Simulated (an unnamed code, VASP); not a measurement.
# RbBr: VASP beside the unnamed code

INCAR

```
SYSTEM = RbBr
PREC = Accurate
ENCUT = 600
EDIFF = 1E-6
ISMEAR = -1
SIGMA = 0.05
LREAL = .False.
LASPH = .True.
NELM = 80
ALGO = Normal
ISIF = 3
LWAVE = .False.
LCHARG = .False.
GGA = RE
IBRION = 2
NSW = 60
EDIFFG = -0.01
```

KPOINTS

```
Automatic mesh
0
Gamma
  7 7 7
  0 0 0
```

The input POSCAR:

```
RbBr
1.0
    4.1260773000      0.0000000000      0.0000000000
    0.0000000000      4.1260773000      0.0000000000
    0.0000000000      0.0000000000      4.1260773000
Rb Br
1 1
Direct
    0.0000000000      0.0000000000      0.0000000000
    0.5000000000      0.5000000000      0.5000000000
```

input.yaml

```yaml
crystal:
  lattice:
    - [4.1260773, 0.0, 0.0]
    - [0.0, 4.1260773, 0.0]
    - [0.0, 0.0, 4.1260773]
  atoms:
    - { symbol: Rb, position: [0.0, 0.0, 0.0] }
    - { symbol: Br, position: [0.5, 0.5, 0.5] }
hamiltonian:
  xc: revpbe
  pseudopotentials: { kind: paw }
kpoints:
  mp_grid: { grid: [7, 7, 7] }
scf:
  occupations: { method: fermi_dirac, width: 0.05 }
output:
  forces: true
  stress: true
  eigenvalues: true
relax:
  f_tol: 0.01
  max_steps: 40
  cell: { stress_tol: 0.05 }
```

Alike in both runs: task relaxation of cell and atoms; functional revPBE; k mesh 7 × 7 × 7; occupations fermi-dirac, width 0.05 eV; no spin polarisation.

```csv
,VASP,unnamed code
version,VASP 6.6.1,unnamed code
potentials or method,"VASP PAW PBE potentials, release 64 (Rb_sv, Br)",unnamed-code PAW
plane-wave cutoff (eV),600,420
valence electrons in the cell,16,16
```

```tsv
	VASP	unnamed code	unnamed code less VASP
gap on the k mesh at the Fermi level, each at its own relaxed structure (eV)	3.93	3.94	+0.001
relaxed volume (Å³/atom)	40.50	40.51	+0.007
relaxed cell length with the largest relative difference (Å)	4.327	4.327	+0.0002
```

VASP's potentials were made for PBE, not for revPBE.

Noted on VASP's run: the volume moved by over 15 %. Noted on the unnamed code's run: the volume moved by over 15 %; odd divisions of the mesh miss points on the zone boundary, where band edges often lie, so the gap on the mesh can be too wide; the plane-wave basis is chosen anew once the cell has moved, so the energies of steps on either side of that aren't comparable.

Cost of the runs:

|  | VASP | unnamed code |
| --- | --- | --- |
| wall time | not given | 3.1 s |
| run on | 1 core | 2 threads |
| processor | Intel Xeon Platinum 8259CL (Skylake/Cascade Lake) | Arm Neoverse V2 |
| launch command | `mpirun -np 1 vasp_std > vasp.out` | `dft run input.yaml --threads 2 --pin off --max-ram 5632MiB --backend cpu --events-out ev --progress --plain --runs-dir out` |

Each run was timed once on a shared host, so it is rough. The unnamed code's time covers its whole relaxation, of 5 steps. The unnamed code was a development build. These times show the scale of the cost.
